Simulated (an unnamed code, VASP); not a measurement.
**VGe3 in VASP and in the unnamed code**

```
V Ge
1.0
     5.05886    0.00000    0.00000
     0.00000    5.05886    0.00000
     0.00000    0.00000    5.05886
V Ge
2 6
Cartesian
  0.0000 0.0000 0.0000
  2.5294 2.5294 2.5294
  1.2647 0.0000 2.5294
  2.5294 3.7941 0.0000
  3.7941 0.0000 2.5294
  2.5294 1.2647 0.0000
  0.0000 2.5294 3.7941
  0.0000 2.5294 1.2647
```

Alike in both runs: functional r2SCAN; k mesh 4 × 4 × 4; occupations gaussian, width 0.1 eV; collinear spin.

The unnamed code relaxed the structure, and its values are those at the end. VASP's run is a single point on that final structure, the one shown.

|  | VASP | unnamed code |
| --- | --- | --- |
| version | VASP 6.6.1 | unnamed code |
| potentials or method | VASP PAW PBE potentials, release 64 (V_sv, Ge_d) | scalar-relativistic, plane waves, PAW |
| plane-wave cutoff (eV) | 550 | 500 |
| valence electrons in the cell | 110 | 110 |

The unnamed code gave:

| Property | Result |
| --- | --- |
| gap on the k mesh at the Fermi level (eV) | none |
| pressure (GPa) | 0.1 |
| net moment per atom (μB) | 0.42 |
| size of the moment on the site where the two differ most (μB) | 0.05 |

Task: What did VASP give for the same quantities?

Result: gap on the k mesh at the Fermi level (eV): none; pressure (GPa): 0.0; net moment per atom (μB): 0.42; size of the moment on the site where the two differ most (μB): 0.06.

VASP's potentials were made for PBE, not for r2SCAN. Site moments also hang on the region over which each program counts them. A gap of «none» marks a metal or a gap that the smearing closes. With one functional, cell and mesh, what is left measures potentials, basis and numerics.

Cost of the runs:

|  | VASP | unnamed code |
| --- | --- | --- |
| wall time | not given | 35 s |
| run on | 1 core | 2 threads |
| processor | Intel Xeon Platinum 8488C (Sapphire Rapids) | AMD EPYC 9R45 (Zen 5) |
| launch command | `mpirun -np 1 vasp_std > vasp.out` | `dft run input.yaml --threads 2 --pin off --max-ram 5120MiB --backend cpu --events-out ev --progress --plain --runs-dir out` |

Each time is that of a single run on a host shared with other jobs, which can slow it. The unnamed code's time covers its whole relaxation, of 5 steps. The unnamed code was a development build.
